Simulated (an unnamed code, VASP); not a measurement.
HfS2: VASP beside the unnamed code

```
Hf S
1.0
     3.63030    0.00000    0.00000
    -1.81515    3.14393    0.00000
     0.00000    0.00000    5.87836
Hf S
1 2
Cartesian
  0.0000 0.0000 0.0000
  0.0000 2.0960 1.4380
  1.8151 1.0480 4.4403
```

Alike in both runs: task single point; functional r2SCAN; k mesh 12 × 12 × 4; occupations fermi-dirac, width 0.02 eV; non-collinear spin, spin-orbit coupling.

|  | VASP | unnamed code |
| --- | --- | --- |
| version | VASP 6.6.1 | unnamed code |
| potentials or method | VASP PAW PBE potentials, release 64 (Hf_pv, S) | plane waves, PAW |
| plane-wave cutoff (eV) | 550 | 500 |
| valence electrons in the cell | 22 | 38 |

```tsv
	VASP	unnamed code	unnamed code less VASP
pressure (GPa)	0.2	0.8	+0.58
traceless stress, the component that is largest in VASP (GPa)	0.12	0.04	-0.073
rms of the force components (eV/Å)	0.057	0.024	-0.0327
```

VASP's potentials were made for PBE, not for r2SCAN. Atom by atom the forces differ by 0.033 eV/Å (rms over components). VASP's potentials hold 22 valence electrons a cell and the unnamed code's 38, so a difference there can come from the potentials and not from the codes.

Cost of the runs:

|  | VASP | unnamed code |
| --- | --- | --- |
| wall time | not given | 19 s |
| run on | 1 core | 2 threads |
| processor | Intel Xeon Platinum 8559C (Emerald Rapids) | AMD EPYC 7R13 (Zen 3) |
| GPUs | none | 1 NVIDIA H100 GPU |
| launch command | `mpirun -np 1 vasp_ncl > vasp.out` | not recorded |

Each time is that of a single run on a shared host, so it is rough. A time includes anything else that the run computed. The unnamed code was a development build. These times show the scale of the cost.
